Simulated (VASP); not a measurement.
# Pd (Fm-3m) in VASP: single point with PBEsol

Aim: the single point of Pd with PBEsol.

Everything below comes from runs of VASP 6.6.1. Logs are shortened: lines on timing, memory, paths and dates and some standing lists are left out, and cuts for length are marked.

### Step 1. The cell of the first run

It takes space group Fm-3m (No. 225, cubic). The conventional cell has a = 3.876 Å, b = 3.876 Å, c = 3.876 Å, α = 90.00°, β = 90.00°, γ = 90.00°. Pd (site symmetry m-3m) has 12 Pd at 2.74 Å within 3.6 Å.

### Step 2. Single point, PBEsol

INCAR

```
SYSTEM = Pd
PREC = Accurate ; ENCUT = 500
EDIFF = 1E-6 ; ISMEAR = -1
SIGMA = 0.05 ; LREAL = .FALSE.
LASPH = .TRUE. ; NELM = 120
ALGO = Normal ; ISIF = 2
LWAVE = .FALSE. ; LCHARG = .FALSE.
GGA = PS ; NBANDS = 11
GGA_COMPAT = .FALSE.
```

KPOINTS

```
Automatic mesh
0
G
  22 22 22
  0 0 0
```

POSCAR

```
Pd
1.0
    0.0000000000      1.9381904174      1.9381904174
    1.9381904174      0.0000000000      1.9381904174
    1.9381904174      1.9381904174      0.0000000000
Pd
1
Direct
    0.0000000000      0.0000000000      0.0000000000
```

Potentials or basis: VASP PAW PBE potentials, release 64 (Pd).

Launch:

```sh
$ cat potpaw_PBE.64/Pd/POTCAR > POTCAR
$ mpirun -np 1 vasp_std > vasp.out
```

OUTCAR:

```text
SYSTEM = Pd
   PREC = Accurate
   ENCUT = 500
   EDIFF = 1E-6
   ISMEAR = -1
   LREAL = .FALSE.
   LASPH = .TRUE.
   NELM = 120
   ISIF = 2
   GGA = PS

 ion  position               nearest neighbor table
   1  0.000  0.000  0.000-

  LATTYP: Found a face centered cubic cell.
 ALAT       =     3.8763808348

  Lattice vectors:

 A1 = (   0.0000000000,   1.9381904174,   1.9381904174)
 A2 = (   1.9381904174,   0.0000000000,   1.9381904174)
 A3 = (   1.9381904174,   1.9381904174,   0.0000000000)

Analysis of symmetry for initial positions (statically):
=====================================================================
 Subroutine PRICEL returns:
 Original cell was already a primitive cell.

 Routine SETGRP: Setting up the symmetry group for a
 face centered cubic supercell.

 Subroutine GETGRP returns: Found 48 space group operations
 (whereof 48 operations were pure point group operations)
 out of a pool of 48 trial point group operations.

The static configuration has the point symmetry O_h .

Analysis of symmetry for dynamics (positions and initial velocities):
=====================================================================
 Subroutine PRICEL returns:
 Original cell was already a primitive cell.

 Routine SETGRP: Setting up the symmetry group for a
 face centered cubic supercell.

 Subroutine GETGRP returns: Found 48 space group operations
 (whereof 48 operations were pure point group operations)
 out of a pool of 48 trial point group operations.

The dynamic configuration has the point symmetry O_h .

 Subroutine INISYM returns: Found 48 space group operations
 (whereof 48 operations are pure point group operations),
 and found     1 'primitive' translations

----------------------------------------------------------------------------------------

                                     Primitive cell

  volume of cell :      14.5619

  direct lattice vectors                    reciprocal lattice vectors
     0.000000000  1.938190417  1.938190417    -0.257972589  0.257972589  0.257972589
     1.938190417  0.000000000  1.938190417     0.257972589 -0.257972589  0.257972589
     1.938190417  1.938190417  0.000000000     0.257972589  0.257972589 -0.257972589

  length of vectors
     2.741015175  2.741015175  2.741015175     0.446821631  0.446821631  0.446821631

  position of ions in fractional coordinates (direct lattice)
     0.000000000  0.000000000  0.000000000

  ion indices of the primitive-cell ions
   primitive index   ion index
                 1           1

----------------------------------------------------------------------------------------

 KPOINTS: Automatic mesh

Automatic generation of k-mesh.
 Grid dimensions read from file:
 generate k-points for:   22   22   22

 Generating k-lattice:

  Cartesian coordinates                     Fractional coordinates (reciprocal lattice)
    -0.011726027  0.011726027  0.011726027     0.045454545  0.000000000  0.000000000
     0.011726027 -0.011726027  0.011726027     0.000000000  0.045454545  0.000000000
     0.011726027  0.011726027 -0.011726027     0.000000000  0.000000000  0.045454545

  Length of vectors
     0.020310074  0.020310074  0.020310074

  Shift w.r.t. Gamma in fractional coordinates (k-lattice)
     0.000000000  0.000000000  0.000000000

 Subroutine IBZKPT returns following result:
 ===========================================

 Found    328 irreducible k-points:

 Following reciprocal coordinates:
            Coordinates               Weight
  0.000000  0.000000  0.000000      1.000000
  0.045455  0.000000  0.000000      8.000000
  0.090909  0.000000  0.000000      8.000000
  0.136364  0.000000  0.000000      8.000000
  0.181818  0.000000  0.000000      8.000000
  0.227273  0.000000  0.000000      8.000000
[... 16 lines left out ...]
  0.500000  0.045455  0.000000     24.000000
 -0.454545  0.045455  0.000000     24.000000
 [... further k-points ...]
   k-points           NKPTS =    328   k-points in BZ     NKDIM =    328   number of bands    NBANDS=     11
   number of dos      NEDOS =    301   number of ions     NIONS =      1
   total plane-waves  NPLWV =   8000
   dimension x,y,z NGX =    20 NGY =   20 NGZ =   20
   dimension x,y,z NGXF=    40 NGYF=   40 NGZF=   40
   ions per type =               1
   NGX,Y,Z   is equivalent  to a cutoff of  12.13, 12.13, 12.13 a.u.
   NGXF,Y,Z  is equivalent  to a cutoff of  24.26, 24.26, 24.26 a.u.
 SYSTEM =  Pd
   PREC   = accura    normal or accurate (medium, high low for compatibility)
   ISTART =      0    job   : 0-new  1-cont  2-samecut
   ICHARG =      2    charge: 1-file 2-atom 10-const
   ISPIN  =      1    spin polarized calculation?
   LNONCOLLINEAR =      F non collinear calculations
   LSORBIT =      F    spin-orbit coupling
   LASPH  =      T    aspherical Exc in radial PAW
   ENCUT  =  500.0 eV  36.75 Ry    6.06 a.u.   5.00  5.00  5.00*2*pi/ulx,y,z
   NELM   =    120;   NELMIN=  2; NELMDL= -5     # of ELM steps
   EDIFF  = 0.1E-05   stopping-criterion for ELM
   LREAL  =      F    real-space projection
   EDIFFG = 0.1E-04   stopping-criterion for IOM
   NSW    =      0    number of steps for IOM
   IBRION =     -1    ionic relax: 0-MD 1-quasi-New 2-CG
   NFREE  =      0    steps in history (QN), initial steepest desc. (CG)
   ISIF   =      2    stress and relaxation
   ISYM   =      2    0-nonsym 1-usesym 2-fastsym
   POTIM  = 0.5000    time-step for ionic-motion
   TEBEG  =    0.0;   TEEND  =   0.0 temperature during run
   PSTRESS=    0.0 pullay stress
   NELECT =      10.0000    total number of electrons
   NUPDOWN=      -1.0000    fix difference up-down
   EMIN   =  10.00;   EMAX   =-10.00  energy-range for DOS
   EFERMI =   0.00;   METHOD = LEGACY
   ISMEAR =    -1;   SIGMA  =   0.05  broadening in eV -4-tet -1-fermi 0-gaus
   EFERMI_NEDOS =   21; number of points for ismear=-14 and -15
   IALGO  =     38    algorithm
   IMIX   =      4    mixing-type and parameters
     AMIX     =   0.40;   BMIX     =  1.00
     AMIX_MAG =   1.60;   BMIX_MAG =  1.00
  volume/ion in A,a.u.               =      14.56        98.27
  Fermi-wavevector in a.u.,A,eV,Ry     =   1.444337  2.729400 28.383222  2.086108
  Thomas-Fermi vector in A             =   2.562643
   LORBIT       =      0    0 simple, 1 ext, 2 COOP (PROOUT), +10 PAW based schemes
   GGA     = PS    functional components
   LHFCALC =     F    Hartree Fock is set to
   AEXX    =    0.0000 exact exchange contribution
   IVDW    =     0    specifies the selected vdW correction
   LEPSILON=     F    determine dielectric tensor
   LRPA    =     F    only Hartree local field effects (RPA)
 non-spin polarized calculation
  energy-cutoff  :      500.00
  volume of cell :       14.56
 maximum number of plane-waves:       381
   NGX =  9   NGY =  9   NGZ =  9

 number of electron      10.0000002 magnetization

 Free energy of the ion-electron system (eV)
  ---------------------------------------------------
  ext. energy  EPLUGINS =         0.00000000
  ---------------------------------------------------
  free energy    TOTEN  =        -5.96785026 eV

  energy without entropy =       -5.94807100  energy(sigma->0) =       -5.95796063

 E-fermi :   9.8517     XC(G=0): -13.4600

 val. band max:        9.8456085201   @ k =   0.3636   0.1364   0.0000
 cond. band min:       9.8547461168   @ k =   0.5000   0.1364   0.0000
 fundamental gap:      0.0091375967
 Fermi energy:         9.8517153306

 k-point     1 :       0.0000    0.0000    0.0000
  band No.  band energies     occupation
      1       2.4984      2.00000
      2       6.9278      2.00000
      3       6.9278      2.00000
      4       6.9278      2.00000
      5       8.5944      2.00000
      6       8.5944      2.00000
      7      26.9714      0.00000
      8      31.8145      0.00000
      9      31.8145      0.00000
     10      31.8145      0.00000
     11      35.8972      0.00000

 k-point     2 :       0.0455    0.0000    0.0000
  band No.  band energies     occupation
      1       2.5748      2.00000
      2       6.8994      2.00000
      3       6.9549      2.00000
      4       6.9549      2.00000
      5       8.5808      2.00000
      6       8.5808      2.00000
      7      27.0569      0.00000
      8      31.2813      0.00000
      9      31.9045      0.00000
     10      31.9045      0.00000
     11      35.9346      0.00000

 k-point     3 :       0.0909    0.0000    0.0000
  band No.  band energies     occupation
      1       2.7986      2.00000
      2       6.8236      2.00000
      3       7.0297      2.00000
      4       7.0297      2.00000
      5       8.5478      2.00000
      6       8.5478      2.00000
      7      27.2773      0.00000
      8      30.1002      0.00000
      9      32.1652      0.00000
     10      32.1652      0.00000
     11      35.9673      0.00000

 k-point     4 :       0.1364    0.0000    0.0000
  band No.  band energies     occupation
      1       3.1509      2.00000
      2       6.7293      2.00000
      3       7.1297      2.00000
      4       7.1297      2.00000
      5       8.5204      2.00000
      6       8.5204      2.00000
      7      27.4495      0.00000
      8      28.8066      0.00000
      9      32.5670      0.00000
     10      32.5670      0.00000
     11      35.9866      0.00000
[... 239 lines left out ...]
 k-point    22 :       0.4545    0.0455    0.0000
  band No.  band energies     occupation
      1       4.4742      2.00000
      2       6.8666      2.00000
      3       6.9666      2.00000
      4       9.1509      2.00000
      5       9.7911      1.54115
      6      10.7027      0.00000
      7      17.9850      0.00000
      8      26.5226      0.00000
      9      30.7932      0.00000
     10      31.1375      0.00000
     11      35.9557      0.00000

 k-point    23 :       0.5000    0.0455    0.0000
  band No.  band energies     occupation
      1       4.4503      2.00000
      2       6.8410      2.00000
      3       6.9312      2.00000
      4       9.3696      1.99987
      5       9.8281      1.23226
      6      11.1836      0.00000
      7      17.2572      0.00000
      8      26.3940      0.00000
      9      30.7005      0.00000
     10      30.7759      0.00000
     11      35.9557      0.00000

 k-point    24 :      -0.4545    0.0455    0.0000
  band No.  band energies     occupation
      1       4.4559      2.00000
      2       6.8533      2.00000
      3       6.9309      2.00000
      4       9.3728      1.99986
      5       9.7555      1.74531
      6      11.0927      0.00000
      7      17.4152      0.00000
      8      26.4168      0.00000
      9      30.5443      0.00000
     10      31.0444      0.00000
     11      35.9545      0.00000

 [... further k-points ...]
[... 5 lines left out ...]
  --------------------------------------------------------------------------------------
  -------------------------------------------------------------------------------------
  Total       -0.0280262     -0.0280262     -0.0280262      0.0000000      0.0000000     -0.0000000
  in kB       -3.0835864     -3.0835864     -3.0835864      0.0000000      0.0000000     -0.0000000
  external PRESSURE =      -3.0835864 kB  Pullay stress =       0.0000000 kB

 VOLUME and BASIS-vectors are now :
 -----------------------------------------------------------------------------
  energy-cutoff  :      500.00
  volume of cell :       14.56
      direct lattice vectors                 reciprocal lattice vectors
     0.000000000  1.938190417  1.938190417    -0.257972589  0.257972589  0.257972589
     1.938190417  0.000000000  1.938190417     0.257972589 -0.257972589  0.257972589
     1.938190417  1.938190417  0.000000000     0.257972589  0.257972589 -0.257972589

 POSITION                                       TOTAL-FORCE (eV/Angst)
 -----------------------------------------------------------------------------------
      0.00000      0.00000      0.00000         0.000000     -0.000000      0.000000
 -----------------------------------------------------------------------------------
    total drift:                                0.000000      0.000000      0.000000

  FREE ENERGIE OF THE ION-ELECTRON SYSTEM (eV)
  ---------------------------------------------------
  free  energy   TOTEN  =        -5.9678502591 eV

  energy  without entropy=       -5.9480709961  energy(sigma->0) =       -5.95796063
```

It took 50 s on 1 thread of Intel Xeon (Emerald Rapids), shared host; peak memory 0.16 GiB.

What came out:

| Property | Result |
| --- | --- |
| Free energy | -5.9679 eV |
| Pressure | -0.3 GPa |
| Band gap on the k mesh | zero (bands 5 and 6 overlap by 1.63 eV) |

Caveat: the PAW data sets were made with another functional, which shifts forces and pressure a little.
